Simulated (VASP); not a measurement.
A run of VASP 6.6.1 is set up as follows.

The input INCAR:

```
  PREC = Accurate
  ENCUT = 500
  EDIFF = 1E-6
  ISMEAR = 0
  SIGMA = 0.01
  LREAL = False
  LASPH = True
  NELM = 120
  ALGO = Normal
  ISIF = 2
  LWAVE = False
  LCHARG = False
  NBANDS = 17
  GGA_COMPAT = False
```

File KPOINTS:

```
Automatic mesh
0
Gamma
  10 10 10
```

POSCAR

```
PbS
1.0
    0.0000000000      2.9230646699      2.9230646699
    2.9230646699      0.0000000000      2.9230646699
    2.9230646699      2.9230646699      0.0000000000
Pb S
1 1
Direct
    0.0000000000      0.0000000000      0.0000000000
    0.5000000000      0.5000000000      0.5000000000
```

Potentials or basis: VASP PAW LDA potentials, release 64 (Pb_d, S).

Launch:

```console
$ cat potpaw_LDA.64/Pb_d/POTCAR potpaw_LDA.64/S/POTCAR > POTCAR
$ mpirun -np 1 vasp_std > vasp.out
```

What does it give for the band gap on the k mesh?

0.04 eV.

Estimate the pressure.

0.1 GPa.

Caveat: spin-orbit coupling is left out, which moves the levels of the heavy elements. A k mesh can miss the band edges.

Timing: the LDA single point behind this (2 atoms in its input) took 30 s of wall time on one MPI rank of Intel Xeon 8481C. The host was shared, so the time is rough.
